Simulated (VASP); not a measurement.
# KI: single point with r2SCAN

KI:

```xyz
2
Lattice="4.2909 0.0000 0.0000 0.0000 4.2909 0.0000 0.0000 0.0000 4.2909" Properties=species:S:1:pos:R:3 pbc="T T T"
K     0.0000    0.0000    0.0000
I     2.1455    2.1455    2.1455
```

```
Program             : VASP 6.6.1
Task                : single point
Functional          : r2SCAN
Potentials or basis : VASP PAW PBE potentials, release 64 (K_sv, I)
Cutoff              : 550 eV
k mesh              : 4 × 4 × 4
Occupations         : gaussian, width 0.01 eV
Spin                : no spin polarisation
```

The pressure is 0.1 GPa. The band gap on the k mesh is 4.04 eV (least direct gap 4.41 eV).

Levels at points of the mesh, in eV from the valence-band top:
```tsv
k point	band 6	band 7	band 8	band 9	band 10	band 11
(0.00, 0.00, 0.00)	-0.37	-0.37	-0.37	4.04	5.25	5.25
(0.50, 0.00, 0.00)	-2.31	-0.29	-0.29	6.14	6.71	7.63
(0.50, 0.50, 0.00)	-1.75	-1.75	0.00	4.44	6.36	7.41
(0.50, 0.50, 0.50)	-1.69	-1.69	-1.69	6.13	6.13	6.13
```

Run time: 78 s on 1 thread of Intel(R) Xeon(R) Platinum 8375C CPU @ 2.90GHz (Ice Lake), with other jobs on the host, peak memory 0.22 GiB.

Caveat: the PAW data sets were made with another functional, which shifts forces and pressure a little; spin-orbit coupling is left out, which moves the levels of the heavy elements. A k mesh can miss the band edges.
